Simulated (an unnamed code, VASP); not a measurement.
## Mo in VASP and in the unnamed code

```
Mo
1.0
     2.66712    0.00000    0.00000
    -1.33356    2.30980    0.00000
     0.00000    0.00000    2.55518
Mo
1
Direct
  0.00000 0.00000 0.50000
```

Change from the starting cell: strain -0.0250 x Voigt [1, 1, 0, 0, 0, 0], atoms carried along.

Alike in both runs: task single point; functional r2SCAN; k mesh 18 × 18 × 18; occupations gaussian, width 0.15 eV; no spin polarisation.

|  | VASP | unnamed code |
| --- | --- | --- |
| version | VASP 6.6.1 | unnamed code |
| potentials or method | VASP PAW PBE potentials, release 64 (Mo_sv) | scalar-relativistic, plane waves, PAW |
| plane-wave cutoff (eV) | 520 | 500 |
| valence electrons in the cell | 14 | 14 |

VASP gave:

- gap on the k mesh at the Fermi level (eV): none
- pressure (GPa): 14.6
- traceless stress, the component that is largest in VASP (GPa): -11.50

Q: Which values does the unnamed code return?

A: gap on the k mesh at the Fermi level (eV): none; pressure (GPa): 13.3; traceless stress, the component that is largest in VASP (GPa): -11.51.

VASP's potentials were made for PBE, not for r2SCAN. A gap of «none» marks a metal or a gap that the smearing closes.

Run times:

- unnamed code: 13 s of wall time on 1 thread of an AMD EPYC 7R43 (Zen 3), started by `dft run input.yaml --threads 1 --pin off --max-ram 2560MiB --backend cpu --events-out ev --progress --plain --runs-dir out`.

Each time is that of a single run on a host shared with other jobs, which can slow it. A run may also have computed things that aren't shown. The unnamed code was a development build. These times show the scale of the cost.
